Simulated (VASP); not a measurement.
Input of a VASP 6.6.1 run:

The input INCAR:

```
  ALGO = Normal
  EDIFF = 1E-6
  EDIFFG = -0.02
  ENCUT = 520
  IBRION = 2
  ISIF = 2
  ISMEAR = -1
  LASPH = T
  LCHARG = F
  LREAL = F
  LWAVE = F
  NELM = 60
  NSW = 80
  PREC = Accurate
  SIGMA = 0.05
```

Contents of KPOINTS:

```
k-points
0
Gamma
  1 1 1
```

The input POSCAR:

```
F
1.0
    9.0000000000      0.0000000000      0.0000000000
    0.0000000000      9.5000000000      0.0000000000
    0.0000000000      0.0000000000     10.0000000000
F
2
Direct
    0.5000000000      0.5000000000      0.4290000000
    0.5000000000      0.5000000000      0.5710000000
```

Potentials or basis: VASP PAW LDA potentials, release 64 (F).

Command:

```bash
$ cat potpaw_LDA.64/F/POTCAR > POTCAR
$ mpirun -np 1 vasp_gam > vasp.out
```

**Question.** Estimate the gap between the frontier levels.

**Answer.** 3.51 eV.

**Question.** What does it give for the energy gained by relaxing?

**Answer.** 4.3 meV/atom.

The path:
```csv
step,energy change (eV),largest force (eV/Å),pressure (GPa)
1,0.0000,0.7830,-0.09
2,0.0564,2.5305,0.19
3,-0.0085,0.0050,-0.02
```

A run of the LDA relaxation behind this (2 atoms in its input) took 38 s on one MPI rank of Intel Xeon 6975P-C (Granite Rapids). The host was shared, so the time is rough.
